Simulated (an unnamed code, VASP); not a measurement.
One calculation of Ti3Al, two programs

```
Ti Al
1.0
     2.86094    0.00000    0.00000
    -1.43047    2.47765    0.00000
     0.00000    0.00000    9.05134
Ti Al
3 1
Cartesian
  1.2985 0.9579 0.0000
  0.0457 1.6060 6.8023
  0.0457 1.6060 2.2491
  1.5024 0.7540 4.5257
```

Change from the starting cell: mode 4 frozen in at -0.132 Å and mode 5 at +0.132 Å (largest displacements).

Alike in both runs: task single point; functional LDA; k mesh 15 × 15 × 6; occupations gaussian, width 0.15 eV; no spin polarisation.

|  | VASP | unnamed code |
| --- | --- | --- |
| version | VASP 6.6.1 | unnamed code |
| potentials or method | VASP PAW LDA potentials, release 64 (Ti_sv, Al) | scalar-relativistic, plane waves, PAW |
| plane-wave cutoff (eV) | 520 | 520 |
| valence electrons in the cell | 39 | 39 |

```csv
,VASP,unnamed code,unnamed code less VASP
gap on the k mesh at the Fermi level (eV),none,none,-
pressure (GPa),-0.3,-0.3,+0.03
"traceless stress, the component that is largest in VASP (GPa)",-1.12,-1.14,-0.014
rms of the force components (eV/Å),0.101,0.101,+0.0004
```

The unnamed code warns that its potentials were made for another functional, while VASP's fit it. LDA's correlation is that of Perdew and Zunger in VASP and of Perdew and Wang (1992) in the unnamed code. Atom by atom the forces differ by 0.002 eV/Å (rms over components). A gap of «none» marks a metal or a gap that the smearing closes.

Run times:

- unnamed code: 79 s of wall time on 2 threads of an Arm Neoverse N1, started by `dft run input.yaml --threads 2 --pin off --max-ram 4096MiB --backend cpu --events-out ev --progress --plain --runs-dir out`.

Each run was timed once on a shared host, so it is rough. A run may also have computed things that aren't shown. The unnamed code was a development build. These times show the scale of the cost.
